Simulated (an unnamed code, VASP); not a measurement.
Two plane-wave programs on Si

```xyz
4
Lattice="-3.1257 3.1257 2.0345 3.1257 -3.1257 2.0345 3.1257 3.1257 -2.0345" Properties=species:S:1:pos:R:3 pbc="T T T"
Si    1.1166    1.1166    0.0000
Si    2.0092    2.0092    2.0345
Si    2.0092   -2.0092    2.0345
Si   -2.0092    2.0092    2.0345
```

Alike in both runs: task single point; functional PBE; k mesh 12 × 12 × 12; occupations gaussian, width 0.05 eV; no spin polarisation.

|  | VASP | unnamed code |
| --- | --- | --- |
| version | VASP 6.6.1 | unnamed code |
| potentials or method | VASP PAW PBE potentials, release 64 (Si) | scalar-relativistic, plane waves, PAW |
| plane-wave cutoff (eV) | 520 | 420 |
| valence electrons in the cell | 16 | 16 |

```tsv
	VASP	unnamed code	unnamed code less VASP
gap on the k mesh at the Fermi level (eV)	none	none	-
pressure (GPa)	9.0	9.1	+0.09
traceless stress, the component that is largest in VASP (GPa)	-15.43	-15.43	0.000
rms of the force components (eV/Å)	1.205	1.211	+0.0056
```

Atom by atom the forces differ by 0.006 eV/Å (rms over components). A gap of «none» marks a metal or a gap that the smearing closes. The functional is the same, so the differences come from potentials, cutoffs and numerics.

Cost of the runs:

|  | VASP | unnamed code |
| --- | --- | --- |
| wall time | not given | 8.4 s |
| run on | 1 core | 1 thread |
| processor | Intel Xeon 8259CL | AMD EPYC 7R43 (Zen 3) |
| launch command | `mpirun -np 1 vasp_std > vasp.out` | `dft run input.yaml --threads 1 --pin off --max-ram 2048MiB --backend cpu --events-out ev --progress --plain --runs-dir out` |

Each run was timed once on a shared host, so it is rough. A time includes anything else that the run computed. The unnamed code was a development build.
